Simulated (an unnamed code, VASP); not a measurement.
**Two plane-wave programs on Al4CoRu3**

```
CELL_PARAMETERS angstrom
-3.04610 3.04610 3.04610
3.04610 -3.04610 3.04610
3.04610 3.04610 -3.04610
ATOMIC_POSITIONS crystal
Al 0.00000 0.50000 0.00000
Al 0.50000 0.50000 0.50000
Al 0.00000 0.00000 0.50000
Al 0.50000 0.00000 0.00000
Co 0.00000 0.00000 0.00000
Ru 0.50000 0.00000 0.50000
Ru 0.50000 0.50000 0.00000
Ru 0.00000 0.50000 0.50000
```

Alike in both runs: task single point; functional PBE; k mesh 4 × 4 × 4; occupations gaussian, width 0.1 eV; collinear spin.

|  | VASP | unnamed code |
| --- | --- | --- |
| version | VASP 6.6.1 | unnamed code |
| potentials or method | VASP PAW PBE potentials, release 64 (Al, Co, Ru_pv) | scalar-relativistic, plane waves, PAW |
| plane-wave cutoff (eV) | 520 | 420 |
| valence electrons in the cell | 63 | 77 |

VASP gave:

| Quantity | Value |
| --- | --- |
| gap on the k mesh at the Fermi level (eV) | none |
| pressure (GPa) | -11.9 |
| net moment per atom (μB) | 0.11 |
| size of the moment on the site where the two differ most (μB) | 0.42 |

What did the unnamed code give for the same quantities?

gap on the k mesh at the Fermi level (eV): none; pressure (GPa): -11.8; net moment per atom (μB): 0.11; size of the moment on the site where the two differ most (μB): 0.44.

Site moments also hang on the region over which each program counts them. A gap of «none» marks a metal or a gap that the smearing closes. With one functional, cell and mesh, what is left measures potentials, basis and numerics. VASP's potentials hold 63 valence electrons a cell and the unnamed code's 77, so a difference there can come from the potentials and not from the codes.

The k mesh is coarse, so the values compare programs but aren't converged.

Run times:

|  | VASP | unnamed code |
| --- | --- | --- |
| wall time | not given | 6.7 s |
| run on | 1 core | 1 thread |
| processor | Intel Xeon Platinum 8259CL (Skylake/Cascade Lake) | Intel Xeon 6975P-C (Granite Rapids) |
| launch command | `mpirun -np 1 vasp_std > vasp.out` | `dft run input.yaml --threads 1 --pin off --max-ram 2560MiB --backend cpu --events-out ev --progress --plain --runs-dir out` |

Each time is that of a single run on a shared host, so it is rough. A time includes anything else that the run computed. The unnamed code was a development build.
